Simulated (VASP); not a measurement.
# I (C2/m) in VASP: single point with PBEsol

Aim: the single point of I with PBEsol.

All numbers are computed with VASP 6.6.1; they aren't measurements. Logs are shortened: lines on timing, memory, paths and dates and some standing lists are left out, and cuts for length are marked.

**1. The cell of the first run**

The structure is monoclinic, space group C2/m (No. 12). Conventional cell: a = 5.319 Å, b = 7.709 Å, c = 2.995 Å, α = 90.00°, β = 123.45°, γ = 90.00°. I (site symmetry 2/m) has 2 I at 2.99 Å within 3.9 Å.

**2. Single point, PBEsol (strained)**

The input, INCAR:

```
SYSTEM = I
PREC = Accurate
ENCUT = 520
EDIFF = 1E-6
ISMEAR = 0
SIGMA = 0.1
LREAL = .False.
LASPH = .True.
NELM = 100
ALGO = Normal
ISIF = 2
LWAVE = .False.
LCHARG = .False.
GGA = PS
NBANDS = 10
```

The input, KPOINTS:

```
regular mesh
0
Gamma
  12 12 18
  0 0 0
```

The input, POSCAR:

```
I
1.0
    2.6595272449     -3.8546675365      0.0253834658
    2.6595272449      3.8546675365      0.0253834658
   -1.6744444238      0.0000000000      2.4826581455
I
1
Direct
    0.5000000000      0.5000000000      0.5000000000
```

Potentials or basis: VASP PAW PBE potentials, release 64 (I).

Launch:

```
$ cat potpaw_PBE.64/I/POTCAR > POTCAR
$ mpirun -np 1 vasp_std > vasp.out
```

OUTCAR:

```text
SYSTEM = I
   PREC = Accurate
   ENCUT = 520
   EDIFF = 1E-6
   ISMEAR = 0
   LREAL = .False.
   LASPH = .True.
   NELM = 100
   ISIF = 2
   GGA = PS

 ion  position               nearest neighbor table
   1  0.500  0.500  0.500-

  LATTYP: Found a base centered monoclinic cell.
 ALAT       =     5.3192967530
 B/A-ratio  =     1.4493147179
 C/A-ratio  =     0.5629605684
 COS(beta)  =    -0.5512252238

  Lattice vectors:

 A1 = (   2.6595272449,  -3.8546675365,   0.0253834658)
 A2 = (   2.6595272449,   3.8546675365,   0.0253834658)
 A3 = (  -1.6744444238,   0.0000000000,   2.4826581455)

Analysis of symmetry for initial positions (statically):
=====================================================================
 Subroutine PRICEL returns:
 Original cell was already a primitive cell.

 Routine SETGRP: Setting up the symmetry group for a
 base centered monoclinic supercell.

 Subroutine GETGRP returns: Found  4 space group operations
 (whereof  4 operations were pure point group operations)
 out of a pool of  4 trial point group operations.

The static configuration has the point symmetry C_2h.

Analysis of symmetry for dynamics (positions and initial velocities):
=====================================================================
 Subroutine PRICEL returns:
 Original cell was already a primitive cell.

 Routine SETGRP: Setting up the symmetry group for a
 base centered monoclinic supercell.

 Subroutine GETGRP returns: Found  4 space group operations
 (whereof  4 operations were pure point group operations)
 out of a pool of  4 trial point group operations.

The dynamic configuration has the point symmetry C_2h.

 Subroutine INISYM returns: Found  4 space group operations
 (whereof  4 operations are pure point group operations),
 and found     1 'primitive' translations

----------------------------------------------------------------------------------------

                                     Primitive cell

  volume of cell :      51.2301

  direct lattice vectors                    reciprocal lattice vectors
     2.659527245 -3.854667537  0.025383466     0.186800855 -0.129712873  0.125989013
     2.659527245  3.854667537  0.025383466     0.186800855  0.129712873  0.125989013
    -1.674444424  0.000000000  2.482658145    -0.003819820  0.000000000  0.400217777

  length of vectors
     4.683181750  4.683181750  2.994554323     0.259986961  0.259986961  0.400236006

  position of ions in fractional coordinates (direct lattice)
     0.500000000  0.500000000  0.500000000

  ion indices of the primitive-cell ions
   primitive index   ion index
                 1           1

----------------------------------------------------------------------------------------

 KPOINTS: regular mesh

Automatic generation of k-mesh.
 Grid dimensions read from file:
 generate k-points for:   12   12   18

 Generating k-lattice:

  Cartesian coordinates                     Fractional coordinates (reciprocal lattice)
     0.015566738 -0.010809406  0.010499084     0.083333333 -0.000000000 -0.000000000
     0.015566738  0.010809406  0.010499084    -0.000000000  0.083333333 -0.000000000
    -0.000212212  0.000000000  0.022234321     0.000000000  0.000000000  0.055555556

  Length of vectors
     0.021665580  0.021665580  0.022235334

  Shift w.r.t. Gamma in fractional coordinates (k-lattice)
     0.000000000  0.000000000  0.000000000

 Subroutine IBZKPT returns following result:
 ===========================================

 Found    710 irreducible k-points:

 Following reciprocal coordinates:
            Coordinates               Weight
  0.000000  0.000000  0.000000      1.000000
  0.083333  0.000000 -0.000000      4.000000
  0.166667  0.000000  0.000000      4.000000
  0.250000 -0.000000  0.000000      4.000000
  0.333333  0.000000  0.000000      4.000000
  0.416667 -0.000000  0.000000      4.000000
[... 16 lines left out ...]
  0.500000  0.166667  0.000000      4.000000
 -0.416667  0.166667 -0.000000      4.000000
 [... further k-points ...]
   k-points           NKPTS =    710   k-points in BZ     NKDIM =    710   number of bands    NBANDS=     10
   number of dos      NEDOS =    301   number of ions     NIONS =      1
   total plane-waves  NPLWV =  31104
   dimension x,y,z NGX =    36 NGY =   36 NGZ =   24
   dimension x,y,z NGXF=    72 NGYF=   72 NGZF=   48
   ions per type =               1
   NGX,Y,Z   is equivalent  to a cutoff of  12.78, 12.78, 13.32 a.u.
   NGXF,Y,Z  is equivalent  to a cutoff of  25.56, 25.56, 26.65 a.u.
 SYSTEM =  I
   PREC   = accura    normal or accurate (medium, high low for compatibility)
   ISTART =      0    job   : 0-new  1-cont  2-samecut
   ICHARG =      2    charge: 1-file 2-atom 10-const
   ISPIN  =      1    spin polarized calculation?
   LNONCOLLINEAR =      F non collinear calculations
   LSORBIT =      F    spin-orbit coupling
   LASPH  =      T    aspherical Exc in radial PAW
   ENCUT  =  520.0 eV  38.22 Ry    6.18 a.u.   8.71  8.71  5.57*2*pi/ulx,y,z
   NELM   =    100;   NELMIN=  2; NELMDL= -5     # of ELM steps
   EDIFF  = 0.1E-05   stopping-criterion for ELM
   LREAL  =      F    real-space projection
   EDIFFG = 0.1E-04   stopping-criterion for IOM
   NSW    =      0    number of steps for IOM
   IBRION =     -1    ionic relax: 0-MD 1-quasi-New 2-CG
   NFREE  =      0    steps in history (QN), initial steepest desc. (CG)
   ISIF   =      2    stress and relaxation
   ISYM   =      2    0-nonsym 1-usesym 2-fastsym
   POTIM  = 0.5000    time-step for ionic-motion
   TEBEG  =    0.0;   TEEND  =   0.0 temperature during run
   PSTRESS=    0.0 pullay stress
   NELECT =       7.0000    total number of electrons
   NUPDOWN=      -1.0000    fix difference up-down
   EMIN   =  10.00;   EMAX   =-10.00  energy-range for DOS
   EFERMI =   0.00;   METHOD = LEGACY
   ISMEAR =     0;   SIGMA  =   0.10  broadening in eV -4-tet -1-fermi 0-gaus
   EFERMI_NEDOS =   21; number of points for ismear=-14 and -15
   IALGO  =     38    algorithm
   IMIX   =      4    mixing-type and parameters
     AMIX     =   0.40;   BMIX     =  1.00
     AMIX_MAG =   1.60;   BMIX_MAG =  1.00
  volume/ion in A,a.u.               =      51.23       345.72
  Fermi-wavevector in a.u.,A,eV,Ry     =   0.843204  1.593424  9.673640  0.710993
  Thomas-Fermi vector in A             =   1.958034
   LORBIT       =      0    0 simple, 1 ext, 2 COOP (PROOUT), +10 PAW based schemes
   GGA     = PS    functional components
   LHFCALC =     F    Hartree Fock is set to
   AEXX    =    0.0000 exact exchange contribution
   IVDW    =     0    specifies the selected vdW correction
   LEPSILON=     F    determine dielectric tensor
   LRPA    =     F    only Hartree local field effects (RPA)
 non-spin polarized calculation
 Gauss-broadening in eV      SIGMA  =   0.10
  energy-cutoff  :      520.00
  volume of cell :       51.23
 maximum number of plane-waves:      1397
   NGX = 17   NGY = 17   NGZ = 11

 number of electron       6.9999999 magnetization

 Free energy of the ion-electron system (eV)
  ---------------------------------------------------
  ext. energy  EPLUGINS =         0.00000000
  ---------------------------------------------------
  free energy    TOTEN  =        -1.60780693 eV

  energy without entropy =       -1.60013687  energy(sigma->0) =       -1.60397190

 E-fermi :   0.6987     XC(G=0):  -7.3628

 val. band max:        0.6986265282   @ k =   0.4167   0.1667   0.3889
 cond. band min:       0.6990952729   @ k =  -0.1667  -0.1667   0.4444
 fundamental gap:      0.0004687446
 Fermi energy:         0.6986572804

 k-point     1 :       0.0000    0.0000    0.0000
  band No.  band energies     occupation
      1     -12.1232      2.00000
      2      -0.5315      2.00000
      3      -0.4969      2.00000
      4       4.1788      0.00000
      5       5.2216      0.00000
      6       8.8363      0.00000
      7       8.9168      0.00000
      8      11.0192      0.00000
      9      11.4559      0.00000
     10      16.2716      0.00000

 k-point     2 :       0.0833    0.0000   -0.0000
  band No.  band energies     occupation
      1     -12.1115      2.00000
      2      -0.6656      2.00000
      3      -0.5299      2.00000
      4       4.1789      0.00000
      5       5.4471      0.00000
      6       8.6083      0.00000
      7       9.0080      0.00000
      8      11.0176      0.00000
      9      11.9640      0.00000
     10      16.3198      0.00000

 k-point     3 :       0.1667    0.0000    0.0000
  band No.  band energies     occupation
      1     -12.0792      2.00000
      2      -1.0106      2.00000
      3      -0.6015      2.00000
      4       4.1792      0.00000
      5       5.9933      0.00000
      6       8.1743      0.00000
      7       9.4448      0.00000
      8      11.0143      0.00000
      9      13.1149      0.00000
     10      16.4514      0.00000

 k-point     4 :       0.2500   -0.0000    0.0000
  band No.  band energies     occupation
      1     -12.0341      2.00000
      2      -1.4194      2.00000
      3      -0.6942      2.00000
      4       4.1796      0.00000
      5       6.4320      0.00000
      6       8.1886      0.00000
      7      10.1447      0.00000
      8      11.0102      0.00000
      9      14.5789      0.00000
     10      16.5322      0.00000
[... 222 lines left out ...]
 k-point    22 :       0.4167    0.1667   -0.0000
  band No.  band energies     occupation
      1     -11.9307      2.00000
      2      -1.9917      2.00000
      3      -1.1629      2.00000
      4       4.1635      0.00000
      5       6.9866      0.00000
      6       9.7174      0.00000
      7      10.7681      0.00000
      8      12.5063      0.00000
      9      14.1436      0.00000
     10      15.9072      0.00000

 k-point    23 :       0.5000    0.1667    0.0000
  band No.  band energies     occupation
      1     -11.9426      2.00000
      2      -1.9189      2.00000
      3      -1.1319      2.00000
      4       4.1464      0.00000
      5       7.0512      0.00000
      6       9.1326      0.00000
      7      10.7785      0.00000
      8      12.8363      0.00000
      9      13.6739      0.00000
     10      16.3760      0.00000

 k-point    24 :      -0.4167    0.1667   -0.0000
  band No.  band energies     occupation
      1     -11.9733      2.00000
      2      -1.7426      2.00000
      3      -1.0230      2.00000
      4       4.1337      0.00000
      5       7.2139      0.00000
      6       8.1489      0.00000
      7      10.7842      0.00000
      8      11.9480      0.00000
      9      14.7545      0.00000
     10      16.7002      0.00000

 [... further k-points ...]

------------------------ aborting loop because EDIFF is reached ----------------------------------------

  FORCE on cell =-STRESS in cart. coord.  units (eV):
  Direction    XX          YY          ZZ          XY          YZ          ZX
  --------------------------------------------------------------------------------------
  -------------------------------------------------------------------------------------
  Total       -0.6718338     -0.1164858     -1.0179626      0.0000000      0.0000000      0.4284965
  in kB      -21.0110339     -3.6429942    -31.8359221      0.0000000      0.0000000     13.4008674
  external PRESSURE =     -18.8299834 kB  Pullay stress =       0.0000000 kB

 VOLUME and BASIS-vectors are now :
 -----------------------------------------------------------------------------
  energy-cutoff  :      520.00
  volume of cell :       51.23
      direct lattice vectors                 reciprocal lattice vectors
     2.659527245 -3.854667537  0.025383466     0.186800855 -0.129712873  0.125989013
     2.659527245  3.854667537  0.025383466     0.186800855  0.129712873  0.125989013
    -1.674444424  0.000000000  2.482658145    -0.003819820  0.000000000  0.400217777

 POSITION                                       TOTAL-FORCE (eV/Angst)
 -----------------------------------------------------------------------------------
      1.82231      0.00000      1.26671         0.000000      0.000000      0.000000
 -----------------------------------------------------------------------------------
    total drift:                                0.000000      0.000000      0.000000

  FREE ENERGIE OF THE ION-ELECTRON SYSTEM (eV)
  ---------------------------------------------------
  free  energy   TOTEN  =        -1.6078069347 eV

  energy  without entropy=       -1.6001368743  energy(sigma->0) =       -1.60397190
```

It took 1.7 min on 1 thread of Intel Xeon Platinum 8488C (Sapphire Rapids), shared host; peak memory 0.44 GiB.

What came out:

```yaml
Free_energy: -1.6078 eV
Pressure: -1.9 GPa
Band_gap_on_the_k_mesh: zero (an odd number of electrons rules out a gap without spin polarisation)
```

Caveat: the cell differs from its parent crystal (strained); the PAW data sets were made with another functional, which shifts forces and pressure a little; spin-orbit coupling is left out, which moves the levels of the heavy elements; an odd number of electrons without spin polarisation forces a metal; a magnetic or distorted state may lie lower.
